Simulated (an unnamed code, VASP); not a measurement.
# Two plane-wave programs on Ga3Se

Contents of INCAR:

```
ALGO = Normal
EDIFF = 1E-6
ENCUT = 520
GGA = PE
ISIF = 2
ISMEAR = 0
IVDW = 12
LASPH = True
LCHARG = False
LREAL = False
LWAVE = False
NBANDS = 30
NELM = 100
PREC = Accurate
SIGMA = 0.15
```

The input KPOINTS:

```
k-points
0
Gamma
  12 12 12
```

POSCAR

```
Ga3Se
1.0
    4.2587561610      0.0000000000      0.0000000000
    0.0000000000      4.2587561610      0.0000000000
    0.0000000000      0.0000000000      4.4533186252
Ga Se
3 1
Direct
    0.0000000000      0.5000000000      0.5000000000
    0.5000000000      0.0000000000      0.5000000000
    0.5000000000      0.5000000000      0.0000000000
    0.0000000000      0.0000000000      0.0000000000
```

Input for the unnamed code:

```yaml
crystal:
  lattice:
    - [4.258756161, 0.0, 0.0]
    - [0.0, 4.258756161, 0.0]
    - [0.0, 0.0, 4.4533186252]
  atoms:
    - { symbol: Ga, position: [0.0, 0.5, 0.5] }
    - { symbol: Ga, position: [0.5, 0.0, 0.5] }
    - { symbol: Ga, position: [0.5, 0.5, 0.0] }
    - { symbol: Se, position: [0.0, 0.0, 0.0] }
basis:
  ecutwfc: 420
kpoints:
  mp_grid: { grid: [12, 12, 12] }
hamiltonian:
  xc: pbe
  dispersion: d3bj
scf:
  occupations: { method: gaussian, width: 0.15 }
output:
  forces: true
  stress: true
  eigenvalues: true
```

Change from the starting cell: strain -0.015 along x and y, +0.030 along z, atoms carried along.

Alike in both runs: task single point; functional PBE; dispersion D3(BJ); k mesh 12 × 12 × 12; occupations gaussian, width 0.15 eV; no spin polarisation.

|  | VASP | unnamed code |
| --- | --- | --- |
| version | VASP 6.6.1 | unnamed code |
| potentials or method | VASP PAW PBE potentials, release 64 (Ga_d, Se) | scalar-relativistic, plane waves, PAW |
| plane-wave cutoff (eV) | 520 | 420 |
| valence electrons in the cell | 45 | 55 |

|  | VASP | unnamed code | unnamed code less VASP |
| --- | --- | --- | --- |
| gap on the k mesh at the Fermi level (eV) | none | none | - |
| pressure (GPa) | 0.1 | 0.1 | -0.03 |
| traceless stress, the component that is largest in VASP (GPa) | -0.24 | -0.23 | +0.004 |

A gap of «none» marks a metal or a gap that the smearing closes. VASP's potentials hold 45 valence electrons a cell and the unnamed code's 55, so a difference there can come from the potentials and not from the codes.

Cost of the runs:

- unnamed code: 6 s of wall time on 2 threads of an Intel Xeon 6975P-C (Granite Rapids), started by `dft run input.yaml --threads 2 --pin off --max-ram 5120MiB --backend cpu --events-out ev --progress --plain --runs-dir out`.

Each time is that of a single run on a host shared with other jobs, which can slow it. A time includes anything else that the run computed. The unnamed code was a development build. These times show the scale of the cost.
